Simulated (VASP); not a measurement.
Here is a VASP 6.6.1 calculation.

INCAR

```
SYSTEM = Sc
PREC = Accurate ; ENCUT = 520
EDIFF = 1E-8 ; ISMEAR = -1
SIGMA = 0.03 ; LREAL = .False.
LASPH = .True. ; NELM = 60
ALGO = Normal ; ISIF = 2
LWAVE = .False. ; LCHARG = .False.
GGA = PE ; LEFG = .True.
NBANDS = 18
```

The input KPOINTS:

```
Automatic mesh
0
Gamma
  10 10 10
  0 0 0
```

The input POSCAR:

```
Sc
1.0
    0.0000000000      3.2297234870      3.2297234870
    3.2297234870      0.0000000000      3.2297234870
    3.2297234870      3.2297234870      0.0000000000
Sc
2
Direct
    0.0000000000      0.0000000000      0.0000000000
    0.2500000000      0.2500000000      0.2500000000
```

Potentials or basis: VASP PAW PBE potentials, release 64 (Sc_sv).

Command:

```sh
$ cat potpaw_PBE.64/Sc_sv/POTCAR > POTCAR
$ mpirun -np 1 vasp_std > vasp.out
```

Task: What does it give for the pressure?

Result: 0.0 GPa.

Task: Predict the band gap on the k mesh.

Result: Zero (bands 11 and 12 overlap by 0.55 eV).

Time and hardware: the VASP run behind this (2 atoms in its input) took 86 s of wall time on one MPI rank of Intel Xeon 8259CL. The host was shared with other jobs, which can slow a run.
